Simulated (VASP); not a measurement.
ThB: single point with LDA

ThB:

```
CELL_PARAMETERS angstrom
1.82428 -6.59726 0.00000
1.82428 6.59726 0.00000
0.00000 0.00000 3.20324
ATOMIC_POSITIONS crystal
Th 0.87590 0.12410 0.25000
Th 0.12410 0.87590 0.75000
B 0.52596 0.47404 0.25000
B 0.47404 0.52596 0.75000
```

- Program: VASP 6.6.1
- Task: single point
- Functional: LDA
- Potentials or basis: VASP PAW LDA potentials, release 64 (Th, B)
- Cutoff: 520 eV
- k mesh: 10 × 10 × 10
- Occupations: gaussian, width 0.05 eV
- Spin: no spin polarisation

```json
{
 "Pressure": "-0.2 GPa",
 "Largest force": "0.024 eV/Å",
 "Band gap on the k mesh": "zero (bands 15 and 16 overlap by 1.95 eV)"
}
```

Forces in eV/Å, atoms in the order of the input:
```
Th   0.000  0.024  0.000
Th   0.000 -0.024  0.000
B    0.000  0.000  0.000
B    0.000  0.000  0.000
```

Stress tensor (GPa, compression positive):
```
-0.16  0.00  0.00
 0.00 -0.20  0.00
 0.00  0.00 -0.30
```

Levels at points of the mesh, in eV from the Fermi level:
| k point | band 11 | band 12 | band 13 | band 14 | band 15 | band 16 | band 17 | band 18 | band 19 | band 20 |
| --- | --- | --- | --- | --- | --- | --- | --- | --- | --- | --- |
| (0.00, 0.00, 0.00) | -2.79 | -2.71 | -2.31 | -1.87 | -0.86 | -0.22 | 0.80 | 0.86 | 1.52 | 1.93 |
| (0.50, 0.00, 0.00) | -3.18 | -2.24 | -2.01 | -0.34 | -0.33 | 0.09 | 0.55 | 1.43 | 1.51 | 1.87 |
| (0.50, 0.50, 0.00) | -2.86 | -2.77 | -2.06 | -1.71 | -1.43 | -0.36 | 1.11 | 1.46 | 1.61 | 2.01 |
| (0.00, 0.00, 0.50) | -2.34 | -2.34 | -1.61 | -1.61 | -0.32 | -0.32 | 0.94 | 0.94 | 1.56 | 1.56 |
| (0.50, 0.00, 0.50) | -3.36 | -3.36 | -2.50 | -2.50 | 0.42 | 0.42 | 1.42 | 1.42 | 2.42 | 2.42 |
| (0.50, 0.50, 0.50) | -1.95 | -1.95 | -1.55 | -1.55 | -1.00 | -1.00 | 0.62 | 0.62 | 1.93 | 1.93 |

Wall time 11 min on 1 thread of Intel(R) Xeon(R) Platinum 8259CL CPU @ 2.50GHz (Skylake/Cascade Lake), on a shared host, peak memory 0.47 GiB.

Caveat: spin-orbit coupling is left out, which moves the levels of the heavy elements.
